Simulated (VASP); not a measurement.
# HfB: single point with PBEsol

The system is HfB.

```
CELL_PARAMETERS angstrom
0.00000 2.21760 2.21760
2.21760 0.00000 2.21760
2.21760 2.21760 0.00000
ATOMIC_POSITIONS crystal
Hf 0.50000 0.50000 0.50000
B 0.00000 0.00000 0.00000
```

This cell differs from its parent crystal: strain -0.040 along x and y, -0.040 along z.

* Program: VASP 6.6.1
* Task: single point
* Functional: PBEsol
* Potentials or basis: VASP PAW PBE potentials, release 64 (Hf_pv, B)
* Cutoff: 500 eV
* k mesh: 18 × 18 × 18
* Occupations: gaussian, width 0.15 eV
* Spin: no spin polarisation

```json
{
  "Pressure": "65.9 GPa",
  "Band gap on the k mesh": "zero (an odd number of electrons rules out a gap without spin polarisation)"
}
```

Levels at points of the mesh, in eV from the Fermi level:
```tsv
k point	band 3	band 4	band 5	band 6	band 7	band 8	band 9	band 10	band 11	band 12
(0.00, 0.00, 0.00)	-27.59	-9.91	2.27	2.27	2.27	4.39	4.39	4.39	4.68	4.68
(0.50, 0.00, 0.00)	-27.70	-5.43	-3.39	-1.62	-1.62	7.38	7.38	8.68	9.19	15.29
(0.50, 0.50, 0.00)	-27.99	-7.06	-1.51	-0.38	2.90	2.90	7.08	9.02	9.02	11.16
```

It took 44 s on 1 thread of Intel(R) Xeon(R) Processor (Emerald Rapids), on a shared host, peak memory 0.18 GiB.

Caveat: the cell differs from its parent crystal (strain -0.040 along x and y, -0.040 along z); the cell stands under pressure; the PAW data sets were made with another functional, which shifts forces and pressure a little; spin-orbit coupling is left out, which moves the levels of the heavy elements; an odd number of electrons without spin polarisation forces a metal; a magnetic or distorted state may lie lower.
